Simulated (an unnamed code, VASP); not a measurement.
HfH5 in VASP and in the unnamed code

Contents of INCAR:

```
ALGO     = Normal         # electronic algorithm
EDIFF    = 1E-6           # SCF threshold, eV
EDIFFG   = -0.04          # ionic threshold
ENCUT    = 600            # plane-wave cutoff, eV
GGA      = PE             # functional
IBRION   = 2              # ionic algorithm
ISIF     = 3              # what is computed and relaxed
ISMEAR   = 0              # smearing method
LASPH    = True           # aspherical terms in the spheres
LCHARG   = False          # write CHGCAR
LREAL    = False          # projectors in reciprocal space
LWAVE    = False          # write WAVECAR
NELM     = 60             # most SCF steps
NSW      = 90             # ionic steps
PREC     = Accurate       # precision mode
SIGMA    = 0.1            # smearing width, eV
```

KPOINTS

```
k-points
0
Gamma
  6 6 4
```

File POSCAR:

```
HfH5
1.0
    3.2416005300      0.0000000000      0.0000000000
    0.0000000000      3.2416005300      0.0000000000
    0.0000000000      0.0000000000      6.6124430400
Hf H
1 5
Direct
    0.5000000000      0.5000000000      0.9394414700
    0.0000000000      0.0000000000      0.7757710400
    0.5000000000      0.5000000000      0.3701824200
    0.0000000000      0.5000000000      0.2283105100
    0.5000000000      0.0000000000      0.2283105100
    0.5000000000      0.5000000000      0.6645111600
```

Input for the unnamed code:

```yaml
crystal:
  lattice:
    - [3.24160053, 0.0, 0.0]
    - [0.0, 3.24160053, 0.0]
    - [0.0, 0.0, 6.61244304]
  atoms:
    - { symbol: Hf, position: [0.5, 0.5, 0.93944147] }
    - { symbol: H, position: [0.0, 0.0, 0.77577104] }
    - { symbol: H, position: [0.5, 0.5, 0.37018242] }
    - { symbol: H, position: [0.0, 0.5, 0.22831051] }
    - { symbol: H, position: [0.5, 0.0, 0.22831051] }
    - { symbol: H, position: [0.5, 0.5, 0.66451116] }
basis:
  ecutwfc: 420
kpoints:
  mp_grid: { grid: [6, 6, 4] }
hamiltonian:
  xc: pbe
scf:
  occupations: { method: gaussian, width: 0.1 }
  lower_state_search: "off"
output:
  forces: true
  stress: true
  eigenvalues: true
relax:
  adjacent_minimum: "off"
  f_tol: 0.04
  max_steps: 70
  cell: { stress_tol: 0.4 }
```

Alike in both runs: task relaxation of cell and atoms; functional PBE; k mesh 6 × 6 × 4; occupations gaussian, width 0.1 eV; no spin polarisation.

```csv
,VASP,unnamed code
version,VASP 6.6.1,unnamed code
potentials or method,"VASP PAW PBE potentials, release 64 (Hf_pv, H), cutoff 600 eV","scalar-relativistic, plane waves, PAW"
valence electrons in the cell,15,31
```

```csv
,VASP,unnamed code,unnamed code less VASP
"gap on the k mesh at the Fermi level, each at its own relaxed structure (eV)",none,none,-
relaxed volume (Å³/atom),8.61,8.71,+0.095
relaxed length of the cell vector where the two differ most in proportion (Å),5.429,5.528,+0.0994
```

A gap of «none» marks a metal or a gap that the smearing closes. VASP's potentials hold 15 valence electrons a cell and the unnamed code's 31, so a difference there can come from the potentials and not from the codes.

Spin-orbit coupling is off throughout. Noted on VASP's run: the volume moved by over 15 %.

How long it took:

- unnamed code: 149 s of wall time on 1 thread of an Intel Xeon at 2.5 GHz (Skylake/Cascade Lake), started by `dft run input.yaml --threads 1 --pin off --max-ram 2560MiB --backend cpu --events-out ev --progress --plain --runs-dir out`.

Each time is that of a single run on a shared host, so it is rough. The unnamed code's time covers its whole relaxation, of 14 steps. The unnamed code was a development build. These times show the scale of the cost.
